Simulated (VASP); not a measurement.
# AsSeI in VASP: single point with r2SCAN

Aim: the single point of AsSeI with r2SCAN.

Program: VASP 6.6.1. These are calculated values, not measurements. Logs are shortened: lines on timing, memory, paths and dates and some standing lists are left out, and cuts for length are marked.

**1. The cell of the first run**

The cell holds an amorphous packing of atoms, 12 atoms: a = 7.487 Å, b = 7.336 Å, c = 7.550 Å, α = 87.17°, β = 85.99°, γ = 93.18°.

**2. Single point, r2SCAN**

POSCAR reads:

```
AsSeI
1.0
    7.4289210000      0.1928110000      0.9114650000
   -0.6334280000      7.3037360000      0.2739320000
   -0.3950080000      0.0569260000      7.5398590000
Se I As
4 4 4
Direct
    0.1123400000      0.5559800000      0.8693110000
    0.8395750000      0.3271770000      0.1806210000
    0.8963200000      0.3076340000      0.6142770000
    0.0622120000      0.9207960000      0.6107710000
    0.2551280000      0.2405060000      0.3367110000
    0.1107100000      0.6655490000      0.2876180000
    0.6644100000      0.8945460000      0.8073230000
    0.2476340000      0.9965630000      0.9691110000
    0.4378520000      0.3393470000      0.7079530000
    0.6822560000      0.6297580000      0.4617400000
    0.5057740000      0.5617440000      0.0968420000
    0.5820880000      0.9713940000      0.2341050000
```

INCAR.step1 reads:

```
  ALGO = Normal
  EDIFF = 1E-4
  ENCUT = 520
  GGA = PE
  ISMEAR = -1
  LASPH = T
  LCHARG = F
  LREAL = F
  LWAVE = T
  NBANDS = 48
  NELM = 100
  PREC = Accurate
  SIGMA = 0.0249
```

INCAR.step2 reads:

```
  ALGO = Normal
  EDIFF = 1E-6
  ENCUT = 520
  ISIF = 2
  ISMEAR = -1
  ISTART = 1
  LASPH = T
  LCHARG = T
  LELF = T
  LMIXTAU = T
  LREAL = F
  LVHAR = T
  LWAVE = F
  METAGGA = R2SCAN
  NBANDS = 48
  NELM = 100
  PREC = Accurate
  SIGMA = 0.0249
```

KPOINTS reads:

```
Automatic mesh
0
Gamma
  3 3 3
  0 0.5 0.5
```

Potentials or basis: VASP PAW PBE potentials, release 64 (Se, I, As).

Launch:

```
$ cat potpaw_PBE.64/Se/POTCAR potpaw_PBE.64/I/POTCAR potpaw_PBE.64/As/POTCAR > POTCAR
$ cp INCAR.step1 INCAR
$ mpirun -np 1 vasp_std > vasp.out
$ cp INCAR.step2 INCAR
$ mpirun -np 1 vasp_std > vasp.out
```

OUTCAR:

```text
EDIFF = 1E-6
   ENCUT = 520
   ISIF = 2
   ISMEAR = -1
   ISTART = 1
   LASPH = T
   LREAL = F
   METAGGA = R2SCAN
   NELM = 100
   PREC = Accurate

 ion  position               nearest neighbor table
   1  0.112  0.556  0.869-
   2  0.840  0.327  0.181-
   3  0.896  0.308  0.614-
   4  0.062  0.921  0.611-   6 3.16
   5  0.255  0.241  0.337-   6 3.37   8 3.38
   6  0.111  0.666  0.288-   4 3.16   5 3.37   8 3.40
   7  0.664  0.895  0.807-   8 3.41
   8  0.248  0.997  0.969-   5 3.38   6 3.40   7 3.41
   9  0.438  0.339  0.708-
  10  0.682  0.630  0.462-
  11  0.506  0.562  0.097-
  12  0.582  0.971  0.234-

  LATTYP: Found a triclinic cell.
 ALAT       =    10.1873503957
 B/A-ratio  =     0.7349418068
 C/A-ratio  =     1.0585572221
 COS(alpha) =     0.0111597928
 COS(beta)  =     0.5229713223
 COS(gamma) =     0.6949835761

  Lattice vectors:

 A1 = (  -6.7954930000,  -7.4965470000,  -1.1853970000)
 A2 = (  -7.4289210000,  -0.1928110000,  -0.9114650000)
 A3 = (   1.0284360000,  -7.3606620000,  -7.8137910000)

Analysis of symmetry for initial positions (statically):
=====================================================================
 Subroutine PRICEL returns:
 Original cell was already a primitive cell.

 Routine SETGRP: Setting up the symmetry group for a
 triclinic supercell.

 Subroutine GETGRP returns: Found  1 space group operations
 (whereof  1 operations were pure point group operations)
 out of a pool of  2 trial point group operations.

The static configuration has the point symmetry C_1 .

Analysis of symmetry for dynamics (positions and initial velocities):
=====================================================================
 Subroutine PRICEL returns:
 Original cell was already a primitive cell.

 Routine SETGRP: Setting up the symmetry group for a
 triclinic supercell.

 Subroutine GETGRP returns: Found  1 space group operations
 (whereof  1 operations were pure point group operations)
 out of a pool of  2 trial point group operations.

The dynamic configuration has the point symmetry C_1 .

 Subroutine INISYM returns: Found  1 space group operations
 (whereof  1 operations are pure point group operations),
 and found     1 'primitive' translations

----------------------------------------------------------------------------------------

                                     Primitive cell

  volume of cell :     412.4852

  direct lattice vectors                    reciprocal lattice vectors
     7.428921000  0.192811000  0.911465000     0.133467937  0.011316170  0.006906856
    -0.633428000  7.303736000  0.273932000    -0.003398623  0.136666857 -0.001209887
    -0.395008000  0.056926000  7.539859000    -0.016010957 -0.006333238  0.131837488

  length of vectors
     7.487109706  7.336268079  7.550413607     0.134124758  0.136714463  0.132957075

  position of ions in fractional coordinates (direct lattice)
     0.112340000  0.555980000  0.869311000
     0.839575000  0.327177000  0.180621000
     0.896320000  0.307634000  0.614277000
     0.062212000  0.920796000  0.610771000
     0.255128000  0.240506000  0.336711000
     0.110710000  0.665549000  0.287618000
     0.664410000  0.894546000  0.807323000
     0.247634000  0.996563000  0.969111000
     0.437852000  0.339347000  0.707953000
     0.682256000  0.629758000  0.461740000
     0.505774000  0.561744000  0.096842000
     0.582088000  0.971394000  0.234105000

  ion indices of the primitive-cell ions
   primitive index   ion index
                 1           1
                 2           2
                 3           3
                 4           4
                 5           5
                 6           6
                 7           7
                 8           8
                 9           9
                10          10
                11          11
                12          12

----------------------------------------------------------------------------------------

 KPOINTS: Automatic mesh

Automatic generation of k-mesh.
 Grid dimensions read from file:
 generate k-points for:    3    3    3

 Generating k-lattice:

  Cartesian coordinates                     Fractional coordinates (reciprocal lattice)
     0.044489312  0.003772057  0.002302285     0.333333333 -0.000000000 -0.000000000
    -0.001132874  0.045555619 -0.000403296    -0.000000000  0.333333333  0.000000000
    -0.005336986 -0.002111079  0.043945829     0.000000000  0.000000000  0.333333333

  Length of vectors
     0.044708253  0.045571488  0.044319025

  Shift w.r.t. Gamma in fractional coordinates (k-lattice)
     0.000000000  0.500000000  0.500000000

 Subroutine IBZKPT returns following result:
 ===========================================

 Found     14 irreducible k-points:

 Following reciprocal coordinates:
            Coordinates               Weight
  0.000000  0.166667  0.166667      2.000000
  0.333333  0.166667  0.166667      2.000000
 -0.333333  0.166667  0.166667      2.000000
  0.000000  0.500000  0.166667      2.000000
  0.333333  0.500000  0.166667      2.000000
 -0.333333  0.500000  0.166667      2.000000
  0.000000 -0.166667  0.166667      2.000000
  0.333333 -0.166667  0.166667      2.000000
 -0.333333 -0.166667  0.166667      2.000000
  0.000000  0.166667  0.500000      2.000000
  0.333333  0.166667  0.500000      2.000000
 -0.333333  0.166667  0.500000      2.000000
 -0.000000  0.500000  0.500000      1.000000
  0.333333  0.500000  0.500000      2.000000
   k-points           NKPTS =     14   k-points in BZ     NKDIM =     14   number of bands    NBANDS=     48
   number of dos      NEDOS =    301   number of ions     NIONS =     12
   total plane-waves  NPLWV = 175616
   dimension x,y,z NGX =    56 NGY =   56 NGZ =   56
   dimension x,y,z NGXF=   112 NGYF=  112 NGZF=  112
   ions per type =               4   4   4
   NGX,Y,Z   is equivalent  to a cutoff of  12.43, 12.69, 12.33 a.u.
   NGXF,Y,Z  is equivalent  to a cutoff of  24.87, 25.38, 24.66 a.u.
 SYSTEM =  unknown system
   PREC   = accura    normal or accurate (medium, high low for compatibility)
   ISTART =      1    job   : 0-new  1-cont  2-samecut
   ICHARG =      0    charge: 1-file 2-atom 10-const
   ISPIN  =      1    spin polarized calculation?
   LNONCOLLINEAR =      F non collinear calculations
   LSORBIT =      F    spin-orbit coupling
   LASPH  =      T    aspherical Exc in radial PAW
   ENCUT  =  520.0 eV  38.22 Ry    6.18 a.u.  13.92 13.64 14.04*2*pi/ulx,y,z
   NELM   =    100;   NELMIN=  2; NELMDL=  0     # of ELM steps
   EDIFF  = 0.1E-05   stopping-criterion for ELM
   LREAL  =      F    real-space projection
   EDIFFG = 0.1E-04   stopping-criterion for IOM
   NSW    =      0    number of steps for IOM
   IBRION =     -1    ionic relax: 0-MD 1-quasi-New 2-CG
   NFREE  =      0    steps in history (QN), initial steepest desc. (CG)
   ISIF   =      2    stress and relaxation
   ISYM   =      2    0-nonsym 1-usesym 2-fastsym
   POTIM  = 0.5000    time-step for ionic-motion
   TEBEG  =    0.0;   TEEND  =   0.0 temperature during run
   PSTRESS=    0.0 pullay stress
   NELECT =      72.0000    total number of electrons
   NUPDOWN=      -1.0000    fix difference up-down
   EMIN   =  10.00;   EMAX   =-10.00  energy-range for DOS
   EFERMI =   0.00;   METHOD = LEGACY
   ISMEAR =    -1;   SIGMA  =   0.02  broadening in eV -4-tet -1-fermi 0-gaus
   EFERMI_NEDOS =   21; number of points for ismear=-14 and -15
   IALGO  =     38    algorithm
   IMIX   =      4    mixing-type and parameters
     AMIX     =   0.40;   BMIX     =  1.00
     AMIX_MAG =   1.60;   BMIX_MAG =  1.00
  volume/ion in A,a.u.               =      34.37       231.97
  Fermi-wavevector in a.u.,A,eV,Ry     =   0.914919  1.728947 11.389133  0.837078
  Thomas-Fermi vector in A             =   2.039602
   LORBIT       =      0    0 simple, 1 ext, 2 COOP (PROOUT), +10 PAW based schemes
   METAGGA = R2SCAN    functional components
   LHFCALC =     F    Hartree Fock is set to
   AEXX    =    0.0000 exact exchange contribution
   IVDW    =     0    specifies the selected vdW correction
   LEPSILON=     F    determine dielectric tensor
   LRPA    =     F    only Hartree local field effects (RPA)
 non-spin polarized calculation
  energy-cutoff  :      520.00
  volume of cell :      412.49
 maximum number of plane-waves:     11138
   NGX = 27   NGY = 27   NGZ = 29

 number of electron      71.9999996 magnetization

 Free energy of the ion-electron system (eV)
  ---------------------------------------------------
  ext. energy  EPLUGINS =         0.00000000
  ---------------------------------------------------
  free energy    TOTEN  =      -203.52409133 eV

  energy without entropy =     -203.50439736  energy(sigma->0) =     -203.51424434

 E-fermi :   2.1946     XC(G=0):  -8.8164

 val. band max:        2.1843495980   @ k =  -0.0000   0.5000   0.5000
 cond. band min:       2.2091635446   @ k =   0.3333   0.5000   0.1667
 fundamental gap:      0.0248139466
 Fermi energy:         2.1945572266

 k-point     1 :       0.0000    0.1667    0.1667
  band No.  band energies     occupation
      1     -11.9489      2.00000
      2     -11.1641      2.00000
      3     -10.8814      2.00000
      4     -10.5890      2.00000
      5     -10.5169      2.00000
      6     -10.2712      2.00000
[... 40 lines left out ...]
     47       4.1366      0.00000
     48       4.5741      0.00000

 k-point     2 :       0.3333    0.1667    0.1667
  band No.  band energies     occupation
      1     -11.8733      2.00000
      2     -11.0831      2.00000
      3     -11.0344      2.00000
      4     -10.7659      2.00000
      5     -10.4444      2.00000
      6     -10.2463      2.00000
[... 40 lines left out ...]
     47       4.2144      0.00000
     48       4.6093      0.00000

 k-point     3 :      -0.3333    0.1667    0.1667
  band No.  band energies     occupation
      1     -11.8579      2.00000
      2     -11.2213      2.00000
      3     -10.9282      2.00000
      4     -10.7361      2.00000
      5     -10.4479      2.00000
      6     -10.2270      2.00000
[... 40 lines left out ...]
     47       4.1812      0.00000
     48       4.5999      0.00000

 k-point     4 :       0.0000    0.5000    0.1667
  band No.  band energies     occupation
      1     -11.6696      2.00000
      2     -11.5478      2.00000
      3     -10.8944      2.00000
      4     -10.5597      2.00000
      5     -10.4761      2.00000
      6     -10.3271      2.00000
[... 448 lines left out ...]
     47       4.3262      0.00000
     48       4.6223      0.00000

 k-point    13 :      -0.0000    0.5000    0.5000
  band No.  band energies     occupation
      1     -11.5608      2.00000
      2     -11.3826      2.00000
      3     -11.2065      2.00000
      4     -10.6724      2.00000
      5     -10.4975      2.00000
      6     -10.4039      2.00000
[... 40 lines left out ...]
     47       4.3163      0.00000
     48       4.6270      0.00000

 k-point    14 :       0.3333    0.5000    0.5000
  band No.  band energies     occupation
      1     -11.5086      2.00000
      2     -11.3337      2.00000
      3     -11.1495      2.00000
      4     -10.7616      2.00000
      5     -10.6223      2.00000
      6     -10.4435      2.00000
[... 40 lines left out ...]
     47       4.3443      0.00000
     48       4.7142      0.00000

------------------------ aborting loop because EDIFF is reached ----------------------------------------

  FORCE on cell =-STRESS in cart. coord.  units (eV):
  Direction    XX          YY          ZZ          XY          YZ          ZX
  --------------------------------------------------------------------------------------
  -------------------------------------------------------------------------------------
  Total      -14.5748067    -17.5541984    -16.3540576      1.3769626      0.4466855     -1.3402962
  in kB      -56.6115493    -68.1841198    -63.5225256      5.3484062      1.7350184     -5.2059863
  external PRESSURE =     -62.7727316 kB  Pullay stress =       0.0000000 kB

 VOLUME and BASIS-vectors are now :
 -----------------------------------------------------------------------------
  energy-cutoff  :      520.00
  volume of cell :      412.49
      direct lattice vectors                 reciprocal lattice vectors
     7.428921000  0.192811000  0.911465000     0.133467937  0.011316170  0.006906856
    -0.633428000  7.303736000  0.273932000    -0.003398623  0.136666857 -0.001209887
    -0.395008000  0.056926000  7.539859000    -0.016010957 -0.006333238  0.131837488

 POSITION                                       TOTAL-FORCE (eV/Angst)
 -----------------------------------------------------------------------------------
      0.13901      4.13188      6.80918         0.391681     -1.192210     -1.214652
      5.95855      2.56178      2.21672        -1.557644     -0.315463     -0.031665
      6.22118      2.45467      5.53280        -0.295550      0.633310      0.122830
     -0.36235      6.77201      4.91407        -0.142426      0.088458      0.076373
      1.60998      1.82495      2.83718         1.252756     -0.354745      0.789498
      0.28727      4.89871      2.45182        -0.065809      0.525795      0.470624
      4.05032      6.70759      6.93773         0.613586     -0.864160      0.019617
      0.82560      7.38155      7.80566         0.021253      0.717053     -0.700133
      2.75817      2.60322      5.82991        -0.285890      1.403735     -0.002315
      4.48713      4.75742      4.27582        -0.577031     -0.490167     -0.117474
      3.36328      4.20586      1.34505         0.575759     -0.274674      0.641851
      3.61650      7.22036      2.56177         0.069315      0.123069     -0.054554
 -----------------------------------------------------------------------------------
    total drift:                                0.000618      0.000136     -0.000420

  FREE ENERGIE OF THE ION-ELECTRON SYSTEM (eV)
  ---------------------------------------------------
  free  energy   TOTEN  =      -203.5240913273 eV

  energy  without entropy=     -203.5043973560  energy(sigma->0) =     -203.51424434
```

It took 15 min on 1 thread of Intel Xeon Platinum 8259CL at 2.50GHz (Skylake/Cascade Lake), shared host; peak memory 0.6 GiB.

What came out:

- Free energy: -203.5241 eV
- Pressure: -6.3 GPa
- Largest force: 1.746 eV/Å
- Band gap on the k mesh: zero (band 36 reaches 2.28 eV, above the bottom of band 37 at 2.13 eV)

Forces in eV/Å, atoms in the order of the input:
```
Se   0.392 -1.192 -1.215
Se  -1.558 -0.315 -0.032
Se  -0.296  0.633  0.123
Se  -0.142  0.088  0.076
I    1.253 -0.355  0.789
I   -0.066  0.526  0.471
I    0.614 -0.864  0.020
I    0.021  0.717 -0.700
As  -0.286  1.404 -0.002
As  -0.577 -0.490 -0.117
As   0.576 -0.275  0.642
As   0.069  0.123 -0.055
```

Caveat: the PAW data sets were made with another functional, which shifts forces and pressure a little; spin-orbit coupling is left out, which moves the levels of the heavy elements.
